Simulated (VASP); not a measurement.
Set up this calculation in VASP 6.6.1, as the native input.

```
Task                   : single point
Functional             : r2SCAN
Potentials or basis    : VASP PAW PBE potentials, release 64 (H, Se)
Cutoff                 : 440 eV
k mesh                 : 5 × 5 × 5, shifted
Occupations            : fermi-dirac, width 0.0218 eV
Spin                   : no spin polarisation
Dipole correction      : no
Further INCAR settings : ALGO = Normal; EDIFF = 1e-06; NBANDS = 10
```

HSe:

```
H Se
1.0
     0.03875    3.02902    2.89378
     3.00163   -0.01467    2.94720
     2.92431    3.00513    0.06264
H Se
1 1
Direct
  0.65299 0.75370 0.81873
  0.94966 0.04611 0.96376
```

These files were run (other wordings do the same):

POSCAR

```
HSe
1.0
    0.0387490000      3.0290200000      2.8937810000
    3.0016250000     -0.0146710000      2.9472000000
    2.9243120000      3.0051270000      0.0626430000
H Se
1 1
Direct
    0.6529920000      0.7537050000      0.8187290000
    0.9496630000      0.0461060000      0.9637580000
```

INCAR.step1

```
  ALGO = Normal
  EDIFF = 1E-5
  ENCUT = 440
  GGA = PE
  GGA_COMPAT = F
  ISMEAR = -1
  LASPH = T
  LCHARG = F
  LREAL = F
  LWAVE = T
  NBANDS = 10
  NELM = 120
  PREC = Accurate
  SIGMA = 0.0218
```

INCAR.step2

```
  ALGO = Normal
  EDIFF = 1E-6
  ENCUT = 440
  GGA_COMPAT = F
  ISIF = 2
  ISMEAR = -1
  ISTART = 1
  LASPH = T
  LCHARG = F
  LMIXTAU = T
  LREAL = F
  LWAVE = F
  METAGGA = R2SCAN
  NBANDS = 10
  NELM = 120
  PREC = Accurate
  SIGMA = 0.0218
```

KPOINTS

```
Automatic mesh
0
Gamma
  5 5 5
  0 0.5 0.5
```

Potentials or basis: VASP PAW PBE potentials, release 64 (H, Se).

Launch:

```bash
$ cat potpaw_PBE.64/H/POTCAR potpaw_PBE.64/Se/POTCAR > POTCAR
$ cp INCAR.step1 INCAR
$ mpirun -np 1 vasp_std > vasp.out
$ cp INCAR.step2 INCAR
$ mpirun -np 1 vasp_std > vasp.out
```

Results of the run:

The pressure is -10.8 GPa, the largest force is 0.465 eV/Å and the band gap on the k mesh is zero (an odd number of electrons rules out a gap without spin polarisation).

Caveat: the k points lie up to 0.38 Å⁻¹ apart, too coarse for converged energies and pressures of a metal; the PAW data sets were made with another functional, which shifts forces and pressure a little; an odd number of electrons without spin polarisation forces a metal; a magnetic or distorted state may lie lower.

Wall time 2.3 min on 1 thread of Intel(R) Xeon(R) Processor (Emerald Rapids), with other jobs on the host, peak memory 0.18 GiB.
